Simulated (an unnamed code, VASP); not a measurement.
## Ge in VASP and in the unnamed code

Contents of INCAR:

```
SYSTEM = Ge
PREC = Accurate
ENCUT = 520
EDIFF = 1E-6
ISMEAR = 0
SIGMA = 0.1
LREAL = .False.
LASPH = .True.
NELM = 60
ALGO = Normal
ISIF = 2
LWAVE = .False.
LCHARG = .False.
LDIPOL = .True.
IDIPOL = 3
DIPOL = 0.5 0.5 0.500
GGA = CA
NBANDS = 21
```

KPOINTS

```
Automatic mesh
0
Gamma
  12 12 1
  0 0 0
```

File POSCAR:

```
Ge
1.0
    3.9580000000      0.0000000000      0.0000000000
   -1.9790000000      3.4277285482      0.0000000000
    0.0000000000      0.0000000000     28.0000000000
Ge
2
Direct
    0.3333333333      0.6666666667      0.5051071429
    0.6666666667      0.3333333333      0.4948928571
```

Input for the unnamed code:

```yaml
crystal:
  lattice:
    - [3.958, 0.0, 0.0]
    - [-1.979, 3.4277285482, 0.0]
    - [0.0, 0.0, 28.0]
  atoms:
    - { symbol: Ge, position: [0.3333333333, 0.6666666667, 0.5051071429] }
    - { symbol: Ge, position: [0.6666666667, 0.3333333333, 0.4948928571] }
  periodic: [true, true, false]
basis:
  ecutwfc: 420
kpoints:
  mp_grid: { grid: [12, 12, 1] }
hamiltonian:
  xc: lda
  pseudopotentials: { kind: paw, paw: { folder: soft_1 } }
scf:
  occupations: { method: gaussian, width: 0.1 }
output:
  forces: true
  stress: true
  eigenvalues: true
```

Alike in both runs: task single point; functional LDA; k mesh 12 × 12 × 1; occupations gaussian, width 0.1 eV; no spin polarisation.

|  | VASP | unnamed code |
| --- | --- | --- |
| version | VASP 6.6.1 | unnamed code |
| potentials or method | VASP PAW LDA potentials, release 64 (Ge_d), cutoff 520 eV | scalar-relativistic, plane waves, PAW |
| valence electrons in the cell | 28 | 28 |

```csv
,VASP,unnamed code,unnamed code less VASP
gap on the k mesh at the Fermi level (eV),none,none,-
rms of the force components (eV/Å),0.290,0.292,+0.0023
```

LDA's correlation is that of Perdew and Zunger in VASP and of Perdew and Wang (1992) in the unnamed code. Atom by atom the forces differ by 0.002 eV/Å (rms over components). A gap of «none» marks a metal or a gap that the smearing closes.

Cost of the runs:

|  | VASP | unnamed code |
| --- | --- | --- |
| wall time | not given | 5.7 s |
| run on | 1 core | 1 thread |
| processor | Intel Xeon 6975P-C | Arm Neoverse V2 |
| launch command | `mpirun -np 1 vasp_std > vasp.out` | `dft run input.yaml --threads 1 --pin off --max-ram 3072MiB --backend cpu --events-out ev --progress --plain --runs-dir out` |

Each time is that of a single run on a host shared with other jobs, which can slow it. A run may also have computed things that aren't shown. The unnamed code was a development build.
